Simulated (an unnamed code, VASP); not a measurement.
Co in VASP and in the unnamed code

```
Co
1.0
     0.00000    1.75979   -1.75979
     3.52137    0.00000    0.00000
    -1.76068   -3.52008   -1.76029
Co
3
Direct
  0.33333 0.33333 0.66667
  0.66667 0.66667 0.33333
  0.00000 0.00000 0.00000
```

Alike in both runs: functional PBE; k mesh 16 × 16 × 16; occupations gaussian, width 0.1 eV; collinear spin.

The unnamed code relaxed the structure, and its values are those at the end. VASP's run is a single point on that final structure, the one shown.

|  | VASP | unnamed code |
| --- | --- | --- |
| version | VASP 6.6.1 | unnamed code |
| potentials or method | VASP PAW PBE potentials, release 64 (Co) | scalar-relativistic, plane waves, PAW |
| plane-wave cutoff (eV) | 520 | 420 |
| valence electrons in the cell | 27 | 51 |

|  | VASP | unnamed code | unnamed code less VASP |
| --- | --- | --- | --- |
| gap on the k mesh at the Fermi level (eV) | none | none | - |
| pressure (GPa) | -0.7 | 0.0 | +0.76 |
| net moment per atom (μB) | 1.64 | 1.65 | +0.010 |
| size of the moment on the site where the two differ most (μB) | 1.66 | 1.72 | +0.060 |

Site moments also hang on the region over which each program counts them. A gap of «none» marks a metal or a gap that the smearing closes. The functional is the same, so the differences come from potentials, cutoffs and numerics. VASP's potentials hold 27 valence electrons a cell and the unnamed code's 51, so a difference there can come from the potentials and not from the codes.

How long it took:

|  | VASP | unnamed code |
| --- | --- | --- |
| wall time | not given | 241 s |
| run on | 4 cores (one MPI rank each) | 1 thread |
| processor | virtual AMD Turin | Arm Neoverse V2 |
| launch command | `mpirun -np 4 vasp_std > vasp.out` | `dft run input.yaml --threads 1 --pin off --max-ram 2560MiB --backend cpu --events-out ev --progress --plain --runs-dir out` |

Each time is that of a single run on a host shared with other jobs, which can slow it. The unnamed code's time covers its whole relaxation, of 3 steps. The unnamed code was a development build. These times show the scale of the cost.
